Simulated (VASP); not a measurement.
# CdGaH5 (P4/mmm) in VASP: a series of runs, part 2 of 2

VASP 6.6.1. Earlier steps stand in the parts before.

## (4) Relaxation of cell and atoms, PBEsol

This run uses another cell than the first one, of 11.97 Å³/atom.

Input file INCAR:

```
SYSTEM = CdGaH5
PREC = Accurate
ENCUT = 600
EDIFF = 1E-6
ISMEAR = -1
SIGMA = 0.03
LREAL = .FALSE.
LASPH = .TRUE.
NELM = 80
ALGO = Normal
ISIF = 3
LWAVE = .FALSE.
LCHARG = .FALSE.
GGA = PS
IBRION = 2
NSW = 100
EDIFFG = -0.01
```

Input file KPOINTS:

```
Automatic mesh
0
G
  6 6 4
  0 0 0
```

Input file POSCAR:

```
CdGaH5
1.0
    3.6368502600      0.0000000000      0.0000000000
    0.0000000000      3.6368502600      0.0000000000
    0.0000000000      0.0000000000      6.3367936500
Cd Ga H
1 1 5
Direct
    0.0000000000      0.0000000000      0.5000000000
    0.5000000000      0.5000000000      0.0000000000
    0.0000000000      0.0000000000      0.0000000000
    0.5000000000      0.0000000000      0.7047851500
    0.0000000000      0.5000000000      0.7047851500
    0.5000000000      0.0000000000      0.2952148500
    0.0000000000      0.5000000000      0.2952148500
```

The run is started by

```
> cat potpaw_PBE.64/Cd/POTCAR potpaw_PBE.64/Ga_d/POTCAR potpaw_PBE.64/H/POTCAR > POTCAR
> mpirun -np 1 vasp_std > vasp.out
```

Run time: 14 min. Hardware: 1 thread of Intel Xeon Platinum 8488C (Sapphire Rapids), shared host; peak memory 0.27 GiB.

It converged, with:

```
Free energy                           : -16.8501 eV
Relaxed volume                        : 8.11 Å³/atom
Relaxed cell                          : a = 3.078 Å, b = 3.078 Å, c = 5.989 Å, α = 90.00°, β = 90.00°, γ = 90.00°
Space group after relaxing (to 0.1 Å) : P4/mmm (No. 123)
Energy gained by relaxing             : 221.9 meV/atom
Ionic steps                           : 23
Pressure after relaxing               : 0.0 GPa
Largest force after relaxing          : 0.005 eV/Å
Band gap on the k mesh                : zero (bands 15 and 16 overlap by 4.40 eV)
```

Forces on the atoms (eV/Å):
```
Cd   0.000  0.000  0.000
Ga   0.000  0.000  0.000
H    0.000  0.000  0.000
H    0.000  0.000  0.005
H    0.000  0.000  0.005
H    0.000  0.000 -0.005
H    0.000  0.000 -0.005
```

Step by step:
```
step  energy change (eV)  largest force (eV/Å)  pressure (GPa)  volume (Å³)
   1              0.0000                0.2234          -12.24        83.81
   2             -0.8138                0.0413           -9.89        73.18
   3             -1.3208                0.2276           -3.59        63.11
   4             -0.0784                1.3691           37.26        45.72
   5             -1.3703                0.3272           -0.91        60.59
   6             -1.3763                0.3802            0.52        59.44
   7             -1.4379                0.3029            0.51        59.08
   8             -1.5137                0.1050            0.67        58.14
   9             -1.5150                0.0762            0.67        57.96
  10             -1.5188                0.0479           -0.35        58.54
  11             -1.5191                0.0418           -0.49        58.67
  12             -1.5223                0.0550           -0.47        58.44
  13             -1.5349                0.1194           -0.38        57.76
  14             -1.5358                0.0833            1.00        56.37
  15             -1.5423                0.1031            0.23        57.10
  16             -1.5425                0.1011            0.34        57.00
  17             -1.5442                0.0900            0.33        56.92
  18             -1.5462                0.0628            0.36        56.76
  19             -1.5489                0.0502            0.15        56.84
  20             -1.5525                0.0120           -0.42        57.08
  21             -1.5525                0.0070           -0.52        57.11
  22             -1.5531                0.0061           -0.20        56.89
  23             -1.5533                0.0053           -0.01        56.74
```

Final structure:
```
Cd Ga H
1.0
     3.07797    0.00000    0.00000
     0.00000    3.07797    0.00000
     0.00000    0.00000    5.98873
Cd Ga H
1 1 5
Cartesian
  0.0000 0.0000 2.9944
  1.5390 1.5390 0.0000
  0.0000 3.0780 0.0000
  1.5390 0.0000 4.3872
  0.0000 1.5390 4.3872
  1.5390 0.0000 1.6015
  0.0000 1.5390 1.6015
```

Levels at points of the mesh, in eV from the Fermi level:
| k point | band 13 | band 14 | band 15 | band 16 | band 17 | band 18 |
| --- | --- | --- | --- | --- | --- | --- |
| (0.00, 0.00, 0.00) | -6.26 | 1.64 | 1.69 | 3.34 | 5.40 | 5.40 |
| (0.50, 0.00, 0.00) | -3.86 | -2.79 | -2.77 | -1.98 | 5.35 | 6.81 |
| (0.50, 0.50, 0.00) | -2.69 | -2.41 | -0.64 | -0.64 | 1.40 | 1.40 |
| (0.00, 0.00, 0.50) | -3.02 | 0.20 | 1.26 | 2.10 | 4.11 | 5.87 |
| (0.50, 0.00, 0.50) | -5.83 | -5.07 | -0.69 | 2.30 | 3.12 | 4.87 |
| (0.50, 0.50, 0.50) | -3.05 | -3.05 | -2.71 | -2.43 | 1.22 | 2.05 |

Caveat: the volume moved by over 15 % at a fixed basis, so the end points are rough; the PAW data sets were made with another functional, which shifts forces and pressure a little.

## (5) Single point, r2SCAN+rVV10

This run uses another cell than the first one, of 8.37 Å³/atom.

Input file POSCAR:

```
CdGaH5
1.0
    3.0840948503      0.0000000000      0.0000000000
    0.0000000000      3.0840948503      0.0000000000
    0.0000000000      0.0000000000      6.1592685309
Cd Ga H
1 1 5
Direct
    0.0000000000      0.0000000000      0.5000000000
    0.5000000000      0.5000000000      0.0000000000
    0.0000000000      0.0000000000      0.0000000000
    0.5000000000      0.0000000000      0.7155844228
    0.0000000000      0.5000000000      0.7155844228
    0.5000000000      0.0000000000      0.2844155772
    0.0000000000      0.5000000000      0.2844155772
```

Input file INCAR.step1:

```
  PREC = Accurate
  ENCUT = 520
  ISMEAR = -1
  SIGMA = 0.03
  LREAL = F
  LASPH = T
  NELM = 60
  NBANDS = 24
  GGA = PE
  ALGO = Normal
  EDIFF = 1E-4
  LWAVE = T
  LCHARG = F
```

Input file INCAR.step2:

```
  PREC = Accurate
  ENCUT = 520
  EDIFF = 1E-6
  ISMEAR = -1
  SIGMA = 0.03
  LREAL = F
  LASPH = T
  NELM = 60
  ALGO = Normal
  ISIF = 2
  LWAVE = F
  LCHARG = F
  METAGGA = R2SCAN
  LMIXTAU = T
  LUSE_VDW = T
  IVDW_NL = 2
  BPARAM = 11.95
  CPARAM = 0.0093
  NBANDS = 24
  ISTART = 1
```

Input file KPOINTS:

```
regular mesh
0
Gamma
  10 10 6
```

The run is started by

```
> cat potpaw_PBE.64/Cd/POTCAR potpaw_PBE.64/Ga_d/POTCAR potpaw_PBE.64/H/POTCAR > POTCAR
> cp INCAR.step1 INCAR
> mpirun -np 1 vasp_std > vasp.out
> cp INCAR.step2 INCAR
> mpirun -np 1 vasp_std > vasp.out
```

Wall time 4.9 min (1 thread of Intel Xeon Platinum 8488C (Sapphire Rapids), shared host); peak memory 0.37 GiB.

Results (log left out):

* Free energy: -43.0989 eV
* Pressure: 0.2 GPa
* Largest force: 0.064 eV/Å
* Band gap on the k mesh: zero (bands 15 and 16 overlap by 4.30 eV)

Forces on the atoms (eV/Å):
```
Cd   0.000  0.000  0.000
Ga   0.000  0.000  0.000
H    0.000  0.000  0.000
H    0.000  0.000  0.064
H    0.000  0.000  0.064
H    0.000  0.000 -0.064
H    0.000  0.000 -0.064
```

Stress tensor (GPa, compression positive):
```
0.27 0.00 0.00
0.00 0.27 0.00
0.00 0.00 0.00
```

Levels at points of the mesh, in eV from the Fermi level:
| k point | band 13 | band 14 | band 15 | band 16 | band 17 | band 18 |
| --- | --- | --- | --- | --- | --- | --- |
| (0.00, 0.00, 0.00) | -6.74 | 1.68 | 1.94 | 3.76 | 5.56 | 6.17 |
| (0.50, 0.00, 0.00) | -3.86 | -3.16 | -2.51 | -2.27 | 6.29 | 7.59 |
| (0.50, 0.50, 0.00) | -2.57 | -1.94 | -0.51 | -0.51 | 1.38 | 1.38 |
| (0.00, 0.00, 0.50) | -3.79 | 0.66 | 1.43 | 2.20 | 4.56 | 6.61 |
| (0.50, 0.00, 0.50) | -5.81 | -5.14 | -1.28 | 1.78 | 3.64 | 5.75 |
| (0.50, 0.50, 0.50) | -2.59 | -2.54 | -2.54 | -1.95 | 1.82 | 2.71 |

Caveat: the PAW data sets were made with another functional, which shifts forces and pressure a little.

## (6) Relaxation of cell and atoms, r2SCAN+rVV10

Input file POSCAR:

```
CdGaH5
1.0
    3.0732410120      0.0000000000      0.0000000000
    0.0000000000      3.0732410120      0.0000000000
    0.0000000000      0.0000000000      5.9782378232
Cd Ga H
1 1 5
Direct
    0.0000000000      0.0000000000      0.5000000000
    0.5000000000      0.5000000000      0.0000000000
    0.0000000000      0.0000000000      0.0000000000
    0.5000000000      0.0000000000      0.7322227087
    0.0000000000      0.5000000000      0.7322227087
    0.5000000000      0.0000000000      0.2677772913
    0.0000000000      0.5000000000      0.2677772913
```

Input file INCAR.step1:

```
PREC = Accurate
ENCUT = 600
ISMEAR = -1
SIGMA = 0.03
LREAL = False
LASPH = True
NELM = 80
GGA = PE
ALGO = Normal
EDIFF = 1E-4
LWAVE = True
LCHARG = False
```

Input file INCAR.step2:

```
PREC = Accurate
ENCUT = 600
EDIFF = 1E-7
ISMEAR = -1
SIGMA = 0.03
LREAL = False
LASPH = True
NELM = 80
ALGO = Normal
ISIF = 3
LWAVE = False
LCHARG = False
METAGGA = R2SCAN
LMIXTAU = True
LUSE_VDW = True
IVDW_NL = 2
BPARAM = 11.95
CPARAM = 0.0093
IBRION = 2
NSW = 100
EDIFFG = -0.01
ISTART = 1
```

Input file KPOINTS:

```
Automatic mesh
0
Gamma
  8 8 4
```

Potentials or basis: VASP PAW PBE potentials, release 64 (Cd, Ga_d, H).

The run is started by

```
> cat potpaw_PBE.64/Cd/POTCAR potpaw_PBE.64/Ga_d/POTCAR potpaw_PBE.64/H/POTCAR > POTCAR
> cp INCAR.step1 INCAR
> mpirun -np 1 vasp_std > vasp.out
> cp INCAR.step2 INCAR
> mpirun -np 1 vasp_std > vasp.out
```

OUTCAR:

```text
PREC = Accurate
   ENCUT = 600
   EDIFF = 1E-7
   ISMEAR = -1
   LREAL = False
   LASPH = True
   NELM = 80
   ISIF = 3
   METAGGA = R2SCAN
   IVDW_NL = 2
   BPARAM = 11.95
   IBRION = 2
   NSW = 100
   EDIFFG = -0.01
   ISTART = 1

 ion  position               nearest neighbor table
   1  0.000  0.000  0.500-   4 2.07   5 2.07   6 2.07   7 2.07   5 2.07   7 2.07   4 2.07   6 2.07

   2  0.500  0.500  0.000-
   3  0.000  0.000  0.000-
   4  0.500  0.000  0.732-   1 2.07   1 2.07
   5  0.000  0.500  0.732-   1 2.07   1 2.07
   6  0.500  0.000  0.268-   1 2.07   1 2.07
   7  0.000  0.500  0.268-   1 2.07   1 2.07

  LATTYP: Found a simple tetragonal cell.
 ALAT       =     3.0732410120
 C/A-ratio  =     1.9452551231

  Lattice vectors:

 A1 = (   3.0732410120,   0.0000000000,   0.0000000000)
 A2 = (   0.0000000000,   3.0732410120,   0.0000000000)
 A3 = (   0.0000000000,   0.0000000000,   5.9782378232)

Analysis of symmetry for initial positions (statically):
=====================================================================
 Subroutine PRICEL returns:
 Original cell was already a primitive cell.

 Routine SETGRP: Setting up the symmetry group for a
 simple tetragonal supercell.

[... 296 lines left out ...]
  free  energy   TOTEN  =       -43.0503938288 eV

  energy  without entropy=      -43.0446750476  energy(sigma->0) =      -43.04753444

[... ionic steps 4 to 7 ...]

--------------------------------------- Ionic step        8  -------------------------------------------

 number of electron      29.9999994 magnetization

------------------------ aborting loop because EDIFF is reached ----------------------------------------
[... 77 lines left out ...]
--------------------------------------- Ionic step       10  -------------------------------------------

 number of electron      29.9999995 magnetization

 Free energy of the ion-electron system (eV)
  ---------------------------------------------------
  ext. energy  EPLUGINS =         0.00000000
  ---------------------------------------------------
  free energy    TOTEN  =       -43.08167594 eV

  energy without entropy =      -43.07846800  energy(sigma->0) =      -43.08007197

 E-fermi :   2.6026     XC(G=0): -11.4275

 val. band max:        2.4800844351   @ k =   0.5000   0.0000   0.2500
 cond. band min:       2.6141871144   @ k =   0.5000   0.1250   0.2500
 fundamental gap:      0.1341026793
 Fermi energy:         2.6026030778

 k-point     1 :       0.0000    0.0000    0.0000
  band No.  band energies     occupation
      1     -12.6395      2.00000
      2     -12.6354      2.00000
      3     -12.4987      2.00000
      4     -12.4987      2.00000
      5     -12.4359      2.00000
      6      -8.9011      2.00000
[... 505 lines left out ...]
      6      -7.3910      2.00000
[... 11 lines left out ...]
     18       8.0371      0.00000
     19       9.5337      0.00000

 [... further k-points ...]

------------------------ aborting loop because EDIFF is reached ----------------------------------------

  FORCE on cell =-STRESS in cart. coord.  units (eV):
  Direction    XX          YY          ZZ          XY          YZ          ZX
  --------------------------------------------------------------------------------------
  -------------------------------------------------------------------------------------
  Total       -0.0420748     -0.0420748      0.0668365      0.0000000     -0.0000000      0.0000000
  in kB       -1.1456765     -1.1456765      1.8199262      0.0000000     -0.0000000      0.0000000
  external PRESSURE =      -0.1571422 kB  Pullay stress =       0.0000000 kB
[... 22 lines left out ...]
  FREE ENERGIE OF THE ION-ELECTRON SYSTEM (eV)
  ---------------------------------------------------
  free  energy   TOTEN  =       -43.0816759447 eV

  energy  without entropy=      -43.0784680046  energy(sigma->0) =      -43.08007197

 reached required accuracy - stopping structural energy minimisation
```

OSZICAR.step1:

```text
N       E                     dE             d eps       ncg     rms          rms(c)
DAV:   1     0.203625455344E+03    0.20363E+03   -0.16010E+04  1727   0.240E+03
DAV:   2    -0.187201023625E+01   -0.20550E+03   -0.19906E+03  1724   0.475E+02
DAV:   3    -0.166949370732E+02   -0.14823E+02   -0.14497E+02  1960   0.116E+02
DAV:   4    -0.169849750659E+02   -0.29004E+00   -0.28883E+00  1957   0.150E+01
DAV:   5    -0.169887230945E+02   -0.37480E-02   -0.37470E-02  1882   0.164E+00    0.838E+00
DAV:   6    -0.159487639934E+02    0.10400E+01   -0.21433E+00  2270   0.211E+01    0.747E+00
DAV:   7    -0.158287412504E+02    0.12002E+00   -0.59379E-01  1815   0.555E+00    0.371E+00
DAV:   8    -0.158218203617E+02    0.69209E-02   -0.83115E-02  1970   0.325E+00    0.333E-01
DAV:   9    -0.158218147408E+02    0.56209E-05   -0.58712E-03  1985   0.107E+00    0.216E-01
DAV:  10    -0.158218973012E+02   -0.82560E-04   -0.84614E-04  1849   0.310E-01
   1 F= -.15821897E+02 E0= -.15819487E+02  d E =-.482048E-02
```

Wall time 30 min (1 thread of Intel Xeon Platinum 8488C (Sapphire Rapids), shared host); peak memory 0.39 GiB.

What came out:

```
Free energy                           : -43.0817 eV
Relaxed volume                        : 8.41 Å³/atom
Relaxed cell                          : a = 3.089 Å, b = 3.089 Å, c = 6.165 Å, α = 90.00°, β = 90.00°, γ = 90.00°
Space group after relaxing (to 0.1 Å) : P4/mmm (No. 123)
Energy gained by relaxing             : 5.7 meV/atom
Ionic steps                           : 10
Pressure after relaxing               : 0.0 GPa
Largest force after relaxing          : 0.008 eV/Å
Band gap on the k mesh                : zero (bands 15 and 16 overlap by 4.33 eV)
```

Forces in eV/Å, atoms in the order of the input:
```
Cd   0.000  0.000  0.000
Ga   0.000  0.000  0.000
H    0.000  0.000  0.000
H    0.000  0.000  0.008
H    0.000  0.000  0.008
H    0.000  0.000 -0.008
H    0.000  0.000 -0.008
```

Step by step:
```tsv
step	energy change (eV)	largest force (eV/Å)	pressure (GPa)	volume (Å³)
1	0.0000	0.0898	1.23	56.46
2	-0.0045	0.1059	0.56	56.97
3	-0.0084	0.1409	-0.74	58.03
4	-0.0124	0.1482	-0.79	58.17
5	-0.0240	0.1264	-0.94	58.58
6	-0.0356	0.0499	-1.13	59.42
7	-0.0362	0.0298	-1.16	59.65
8	-0.0395	0.0173	0.28	58.65
9	-0.0397	0.0086	0.01	58.82
10	-0.0397	0.0078	-0.02	58.84
```

Final structure:
```xyz
7
Lattice="3.0894 0.0000 0.0000 0.0000 3.0894 0.0000 0.0000 0.0000 6.1650" Properties=species:S:1:pos:R:3 pbc="T T T"
Cd    0.0000    0.0000    3.0825
Ga    1.5447    1.5447    0.0000
H     0.0000    0.0000    0.0000
H     1.5447    0.0000    4.4112
H     0.0000    1.5447    4.4112
H     1.5447    3.0894    1.7538
H     0.0000    1.5447    1.7538
```

Caveat: the PAW data sets were made with another functional, which shifts forces and pressure a little.

## (7) Overview

| task | level | cell | k mesh | cutoff (eV) | gap on the mesh (eV) | pressure (GPa) | relaxed volume (Å³/atom) | largest force (eV/Å) |
| --- | --- | --- | --- | --- | --- | --- | --- | --- |
| single point | PBEsol | a = 3.073, b = 3.073, c = 5.978 Å, 7 atoms, atomic positions A | 6 × 6 × 4 | 520 | none | 0.3 | - | 0.02 |
| single point | r2SCAN+rVV10 | a = 3.084, b = 3.084, c = 6.159 Å, 7 atoms, atomic positions B | 8 × 8 × 4 | 520 | none | 0.3 | - | 0.02 |
| relaxation of cell and atoms | PBEsol | relaxed from a = 3.637, b = 3.637, c = 6.337 Å, 7 atoms, atomic positions C | 6 × 6 × 4 | 600 | none | 0.0 | 8.11 | 0.01 |
| single point | r2SCAN+rVV10 | a = 3.084, b = 3.084, c = 6.159 Å, 7 atoms, atomic positions B | 10 × 10 × 6 | 520 | none | 0.2 | - | 0.06 |
| relaxation of cell and atoms | r2SCAN+rVV10 | relaxed from a = 3.073, b = 3.073, c = 5.978 Å, 7 atoms, atomic positions A | 8 × 8 × 4 | 600 | none | 0.0 | 8.41 | 0.01 |

Alike in all rows: potentials or basis VASP PAW PBE potentials, release 64 (Cd, Ga_d, H); no spin polarisation; smearing fermi-dirac 0.03 eV.

Caveats: the PAW data sets were made with another functional, which shifts forces and pressure a little; the volume moved by over 15 % at a fixed basis, so the end points are rough (at least some runs).

Absolute energies hang on the potentials; compare differences alone.

The gap in the log of VASP goes by the Fermi energy; the results here count the filled bands.